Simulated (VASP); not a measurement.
# EuZn3 (Pm-3m) in VASP: further runs

EuZn3 is run at these levels: PBE+U; tasks: single point.

Program: VASP 6.6.1. These are calculated values, not measurements. Logs are shortened: lines on timing, memory, paths and dates and some standing lists are left out, and cuts for length are marked.

## Step 1: The cell of the first run

Symmetry: Pm-3m, No. 221, cubic system. The conventional cell has a = 4.443 Å, b = 4.443 Å, c = 4.443 Å, α = 90.00°, β = 90.00°, γ = 90.00°. Eu (site symmetry m-3m) has 12 Zn at 3.14 Å within 4.1 Å. Within 4.1 Å of Zn (site symmetry 4/mmm) lie 4 Eu at 3.14 Å and 8 Zn at 3.14 Å.

## Step 2: Single point, PBE+U, collinear spin, ferromagnetic start (21.93 Å³/atom)

File INCAR:

```
PREC = Accurate
ENCUT = 520
EDIFF = 1E-7
ISMEAR = 0
SIGMA = 0.05
LREAL = False
LASPH = True
NELM = 150
ALGO = Normal
ISIF = 2
LWAVE = False
LCHARG = True
ISPIN = 2
MAGMOM = 7.64 0.07 0.07 0.07
LORBIT = 11
LMAXMIX = 6
LDAU = True
LDAUTYPE = 2
LDAUL = 3 -1
LDAUU = 6 0
LDAUJ = 0 0
LDAUPRINT = 1
GGA = PE
LELF = True
LVHAR = True
NBANDS = 38
```

File KPOINTS:

```
regular mesh
0
Gamma
  6 6 6
```

File POSCAR:

```
EuZn3
1.0
    4.4432848679      0.0000000000      0.0000000000
    0.0000000000      4.4432848679      0.0000000000
    0.0000000000      0.0000000000      4.4432848679
Eu Zn
1 3
Direct
    0.0000000000      0.0000000000      0.0000000000
    0.0000000000      0.5000000000      0.5000000000
    0.5000000000      0.5000000000      0.0000000000
    0.5000000000      0.0000000000      0.5000000000
```

Potentials or basis: VASP PAW PBE potentials, release 64 (Eu, Zn).

Launch:

```console
cat potpaw_PBE.64/Eu/POTCAR potpaw_PBE.64/Zn/POTCAR > POTCAR
mpirun -np 1 vasp_std > vasp.out
```

OUTCAR:

```text
PREC = Accurate
   ENCUT = 520
   EDIFF = 1E-7
   ISMEAR = 0
   LREAL = False
   LASPH = True
   NELM = 150
   ISIF = 2
   ISPIN = 2
   LORBIT = 11
   GGA = PE

 ion  position               nearest neighbor table
   1  0.000  0.000  0.000-   2 3.14   3 3.14   4 3.14   2 3.14   4 3.14   2 3.14   3 3.14   2 3.14
                             3 3.14   4 3.14   4 3.14   3 3.14
   2  0.000  0.500  0.500-   1 3.14   1 3.14   1 3.14   1 3.14
   3  0.500  0.500  0.000-   1 3.14   1 3.14   1 3.14   1 3.14
   4  0.500  0.000  0.500-   1 3.14   1 3.14   1 3.14   1 3.14

  LATTYP: Found a simple cubic cell.
 ALAT       =     4.4432848679

  Lattice vectors:

 A1 = (   4.4432848679,   0.0000000000,   0.0000000000)
 A2 = (   0.0000000000,   4.4432848679,   0.0000000000)
 A3 = (   0.0000000000,   0.0000000000,   4.4432848679)

Analysis of symmetry for initial positions (statically):
=====================================================================
 Subroutine PRICEL returns:
 Original cell was already a primitive cell.

 Routine SETGRP: Setting up the symmetry group for a
 simple cubic supercell.

 Subroutine GETGRP returns: Found 48 space group operations
 (whereof 48 operations were pure point group operations)
 out of a pool of 48 trial point group operations.

The static configuration has the point symmetry O_h .

Analysis of symmetry for dynamics (positions and initial velocities):
=====================================================================
 Subroutine PRICEL returns:
 Original cell was already a primitive cell.

 Routine SETGRP: Setting up the symmetry group for a
 simple cubic supercell.

 Subroutine GETGRP returns: Found 48 space group operations
 (whereof 48 operations were pure point group operations)
 out of a pool of 48 trial point group operations.

The dynamic configuration has the point symmetry O_h .

Analysis of structural, dynamic, and magnetic symmetry:
=====================================================================
 Subroutine PRICEL returns:
 Original cell was already a primitive cell.

 Routine SETGRP: Setting up the symmetry group for a
 simple cubic supercell.

 Subroutine GETGRP returns: Found 48 space group operations
[... 183 lines left out ...]
  o =  0.9683  v = -0.7906  0.0000 -0.6124  0.0000 -0.0000 -0.0000  0.0000  0.0000  0.0000  0.0000  0.0000  0.0000  0.0000  0.0000      0.0000  0.0000  0.0000  0.0000  0.0000  0.0000  0.0000  0.0000  0.0000  0.0000  0.0000  0.0000  0.0000  0.0000
  o =  0.9712  v =  0.0000  1.0000  0.0000 -0.0000 -0.0000 -0.0000  0.0000  0.0000  0.0000  0.0000  0.0000  0.0000  0.0000  0.0000      0.0000  0.0000  0.0000  0.0000  0.0000  0.0000  0.0000  0.0000  0.0000  0.0000  0.0000  0.0000  0.0000  0.0000

 number of electron      52.9999992 magnetization       7.5627085

 Free energy of the ion-electron system (eV)
  ---------------------------------------------------
  ext. energy  EPLUGINS =         0.00000000
  ---------------------------------------------------
  free energy    TOTEN  =       -14.30242034 eV

  energy without entropy =      -14.30051928  energy(sigma->0) =      -14.30146981

 E-fermi :   2.1318     XC(G=0): -10.2974

 val. band max:        2.0881152930   @ k =   0.5000   0.0000   0.0000
 cond. band min:       2.1368748769   @ k =   0.5000   0.3333   0.1667
 fundamental gap:      0.0487595840
 Fermi energy:         2.1317663857

 spin component 1

 k-point     1 :       0.0000    0.0000    0.0000
  band No.  band energies     occupation
      1     -38.0115      1.00000
      2     -16.9796      1.00000
      3     -16.9796      1.00000
      4     -16.9796      1.00000
      5      -5.5193      1.00000
      6      -5.1963      1.00000
[... 809 lines left out ...]
     37       8.8714      0.00000
     38       8.8714      0.00000
 Fermi energy:         2.1317663857

 spin component 2

 k-point     1 :       0.0000    0.0000    0.0000
  band No.  band energies     occupation
      1     -34.8460      1.00000
      2     -14.6871      1.00000
      3     -14.6871      1.00000
      4     -14.6871      1.00000
      5      -5.3364      1.00000
      6      -5.1728      1.00000
[... 809 lines left out ...]
     37      10.9965      0.00000
     38      10.9965      0.00000

------------------------ aborting loop because EDIFF is reached ----------------------------------------

  FORCE on cell =-STRESS in cart. coord.  units (eV):
  Direction    XX          YY          ZZ          XY          YZ          ZX
  --------------------------------------------------------------------------------------
  -------------------------------------------------------------------------------------
  Total        0.5904256      0.5904256      0.5904256      0.0000000     -0.0000000      0.0000000
  in kB       10.7835885     10.7835885     10.7835885      0.0000000     -0.0000000      0.0000000
  external PRESSURE =      10.7835885 kB  Pullay stress =       0.0000000 kB

 VOLUME and BASIS-vectors are now :
 -----------------------------------------------------------------------------
  energy-cutoff  :      520.00
  volume of cell :       87.72
      direct lattice vectors                 reciprocal lattice vectors
     4.443284868  0.000000000  0.000000000     0.225058719  0.000000000  0.000000000
     0.000000000  4.443284868  0.000000000     0.000000000  0.225058719  0.000000000
     0.000000000  0.000000000  4.443284868     0.000000000  0.000000000  0.225058719

 POSITION                                       TOTAL-FORCE (eV/Angst)
 -----------------------------------------------------------------------------------
      0.00000      0.00000      0.00000         0.000000      0.000000      0.000000
      0.00000      2.22164      2.22164         0.000000      0.000000      0.000000
      2.22164      2.22164      0.00000         0.000000      0.000000      0.000000
      2.22164      0.00000      2.22164         0.000000      0.000000      0.000000
 -----------------------------------------------------------------------------------
    total drift:                                0.000000      0.000000      0.000000

  FREE ENERGIE OF THE ION-ELECTRON SYSTEM (eV)
  ---------------------------------------------------
  free  energy   TOTEN  =       -14.3024203397 eV

  energy  without entropy=      -14.3005192849  energy(sigma->0) =      -14.30146981

 total charge

# of ion       s       p       d       f       tot
--------------------------------------------------
    1        2.051   5.768   0.347   6.768  14.933
    2        0.700   0.265   9.714   0.000  10.679
    3        0.700   0.265   9.714   0.000  10.679
    4        0.700   0.265   9.714   0.000  10.679
--------------------------------------------------
tot          4.151   6.563  29.488   6.768  46.969

 magnetization (x)

# of ion       s       p       d       f       tot
--------------------------------------------------
    1       -0.011  -0.090   0.115   6.758   6.771
    2       -0.016   0.043   0.002   0.000   0.029
    3       -0.016   0.043   0.002   0.000   0.029
    4       -0.016   0.043   0.002   0.000   0.029
--------------------------------------------------
tot         -0.059   0.037   0.121   6.758   6.857
```

It took 1.7 min on 1 thread of Intel Xeon 6975P-C (Granite Rapids), shared host; peak memory 0.31 GiB.

What came out:

```yaml
Free_energy: -14.3024 eV
Pressure: 1.1 GPa
Net_moment: 7.56 μB per cell
Site_moments: Eu +6.77; Zn +0.03 μB
Valence_electrons_inside_the_program's_atomic_spheres: Eu 14.93; Zn 10.68
```

Levels at points of the mesh, in eV from the Fermi level:
Spin up:
| k point | band 27 | band 28 | band 29 | band 30 | band 31 | band 32 | band 33 | band 34 |
| --- | --- | --- | --- | --- | --- | --- | --- | --- |
| (0.00, 0.00, 0.00) | -1.33 | -1.33 | -1.30 | 0.56 | 0.56 | 0.56 | 3.63 | 3.63 |
| (0.50, 0.00, 0.00) | -1.25 | -1.25 | -0.06 | -0.04 | -0.04 | 0.90 | 3.49 | 3.49 |
| (0.50, 0.50, 0.00) | -1.25 | -1.25 | -1.25 | -1.24 | 0.94 | 0.94 | 3.21 | 3.85 |
| (0.50, 0.50, 0.50) | -1.27 | -1.27 | -1.27 | -0.98 | -0.43 | -0.43 | -0.43 | 4.07 |
Spin down:
```csv
k point,band 19,band 20,band 21,band 22,band 23,band 24,band 25,band 26,band 27,band 28
"(0.00, 0.00, 0.00)",-6.72,-6.72,-0.98,-0.98,0.65,0.65,0.65,4.57,4.57,4.57
"(0.50, 0.00, 0.00)",-6.72,-5.30,-4.97,0.37,0.37,0.64,0.66,3.65,3.65,4.33
"(0.50, 0.50, 0.00)",-6.89,-4.64,-3.07,-3.07,-1.89,1.51,1.51,3.39,3.77,4.70
"(0.50, 0.50, 0.50)",-6.77,-2.93,-2.93,-2.93,-1.82,0.06,0.06,0.06,4.91,6.02
```

Eigenvalues of the final occupation matrices:
```
    site  spin  trace                         eigenvalues
site 1 f     1   6.77  0.96 0.96 0.96 0.97 0.97 0.97 0.97
site 1 f     2   0.01  0.00 0.00 0.00 0.00 0.00 0.00 0.00
```

Caveat: spin-orbit coupling is left out, which moves the levels of the heavy elements.

## Step 3: Single point, PBE+U, collinear spin, ferromagnetic start (22.38 Å³/atom)

This run uses another cell than the first one, of 22.38 Å³/atom.

INCAR, as its differences from that of step 2:

```diff
@@ -2,3 +2,3 @@
 ENCUT = 520
-EDIFF = 1E-7
+EDIFF = 1E-6
 ISMEAR = 0
@@ -11,3 +11,3 @@
 LWAVE = False
-LCHARG = True
+LCHARG = False
 ISPIN = 2
@@ -23,4 +23,2 @@
 GGA = PE
-LELF = True
-LVHAR = True
 NBANDS = 38
```

File KPOINTS:

```
Automatic mesh
0
Gamma
  6 6 6
```

File POSCAR:

```
EuZn3
1.0
    4.4733079737      0.0000000000      0.0000000000
    0.0000000000      4.4733079737      0.0000000000
    0.0000000000      0.0000000000      4.4733079737
Eu Zn
1 3
Direct
    0.0000000000      0.0000000000      0.0000000000
    0.0000000000      0.5000000000      0.5000000000
    0.5000000000      0.5000000000      0.0000000000
    0.5000000000      0.0000000000      0.5000000000
```

Potentials or basis: VASP PAW PBE potentials, release 64 (Eu, Zn).

Launch:

```console
cat potpaw_PBE.64/Eu/POTCAR potpaw_PBE.64/Zn/POTCAR > POTCAR
mpirun -np 1 vasp_std > vasp.out
```

Wall time 93 s (1 thread of Intel Xeon 6975P-C (Granite Rapids), shared host); peak memory 0.31 GiB.

The run converged. Its results:

```
Free energy                                           : -14.3106 eV
Pressure                                              : 0.3 GPa
Net moment                                            : 7.56 μB per cell
Site moments                                          : Eu +6.77; Zn +0.03 μB
Valence electrons inside the program's atomic spheres : Eu 14.92; Zn 10.67
```

Levels at points of the mesh, in eV from the Fermi level:
Spin up:
```tsv
k point	band 28	band 29	band 30	band 31	band 32	band 33
(0.00, 0.00, 0.00)	-1.35	-1.32	0.54	0.54	0.54	3.58
(0.50, 0.00, 0.00)	-1.27	-0.04	-0.03	-0.03	0.81	3.42
(0.50, 0.50, 0.00)	-1.27	-1.27	-1.26	0.94	0.94	3.16
(0.50, 0.50, 0.50)	-1.29	-1.29	-0.99	-0.45	-0.45	-0.45
```
Spin down:
```tsv
k point	band 19	band 20	band 21	band 22	band 23	band 24	band 25	band 26	band 27	band 28
(0.00, 0.00, 0.00)	-6.72	-6.72	-1.01	-1.01	0.64	0.64	0.64	4.52	4.52	4.52
(0.50, 0.00, 0.00)	-6.72	-5.27	-4.93	0.38	0.38	0.57	0.65	3.59	3.59	4.23
(0.50, 0.50, 0.00)	-6.88	-4.58	-3.08	-3.08	-1.86	1.50	1.50	3.34	3.73	4.61
(0.50, 0.50, 0.50)	-6.77	-2.93	-2.93	-2.93	-1.76	0.03	0.03	0.03	4.77	5.94
```

Eigenvalues of the final occupation matrices:
```
    site  spin  trace                         eigenvalues
site 1 f     1   6.78  0.97 0.97 0.97 0.97 0.97 0.97 0.97
site 1 f     2   0.00  0.00 0.00 0.00 0.00 0.00 0.00 0.00
```

Caveat: spin-orbit coupling is left out, which moves the levels of the heavy elements. The state reached can hang on the start; a lower one may exist.
